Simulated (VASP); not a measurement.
Wanted: the native input for a VASP 6.6.1 run.

```
Task                   : relaxation of the atoms
Functional             : PBE
Potentials or basis    : VASP PAW PBE potentials, release 64 (Mg, H)
Cutoff                 : 520 eV
k mesh                 : 3 × 2 × 3
Occupations            : gaussian, width 0.05 eV
Spin                   : no spin polarisation
Dipole correction      : no
Further INCAR settings : ALGO = Normal; EDIFF = 1e-06; IBRION = 2; EDIFFG = -0.03; NSW = 80
```

The structure of Mg12H (a cell with a defect) lies in POSCAR:

```
Mg12H
1.0
    6.4200000000      0.0000000000      0.0000000000
   -4.8150000000      8.3398250000      0.0000000000
    0.0000000000      0.0000000000      5.2130400000
Mg H
12 1
Direct
    0.0000000000      0.0000000000      0.0000000000
    0.1666667000      0.2222222000      0.5000000000
    0.0000000000      0.3333333000      0.0000000000
    0.1666667000      0.5555556000      0.5000000000
    0.0000000000      0.6666667000      0.0000000000
    0.1666667000      0.8888889000      0.5000000000
    0.5000000000      0.0000000000      0.0000000000
    0.6666667000      0.2222222000      0.5000000000
    0.5000000000      0.3333333000      0.0000000000
    0.6666667000      0.5555556000      0.5000000000
    0.5000000000      0.6666667000      0.0000000000
    0.6666667000      0.8888889000      0.5000000000
    0.3371395000      0.1148264000      0.2480453000
```

One way to write it, as run:

INCAR

```
PREC = Accurate ; ENCUT = 520
EDIFF = 1E-6 ; ISMEAR = 0
SIGMA = 0.05 ; LREAL = False
LASPH = True ; NELM = 100
ALGO = Normal ; ISIF = 2
LWAVE = False ; LCHARG = False
GGA = PE ; IBRION = 2
NSW = 80 ; EDIFFG = -0.03
```

KPOINTS

```
regular mesh
0
Gamma
  3 2 3
```

Potentials or basis: VASP PAW PBE potentials, release 64 (Mg, H).

Launch:

```bash
$ cat potpaw_PBE.64/Mg/POTCAR potpaw_PBE.64/H/POTCAR > POTCAR
$ mpirun -np 1 vasp_std > vasp.out
```

Results of the run:

| Property | Result |
| --- | --- |
| Energy gained by relaxing | 0.4 meV/atom |
| Ionic steps | 3 |
| Pressure after relaxing | -0.6 GPa |
| Largest force after relaxing | 0.030 eV/Å |
| Band gap on the k mesh | zero (an odd number of electrons rules out a gap without spin polarisation) |

Caveat: the k points lie up to 0.40 Å⁻¹ apart, too coarse for converged energies and pressures of a metal.

Wall time 2.2 min on 1 thread of Intel Xeon 8481C, on a shared host, peak memory 0.4 GiB.
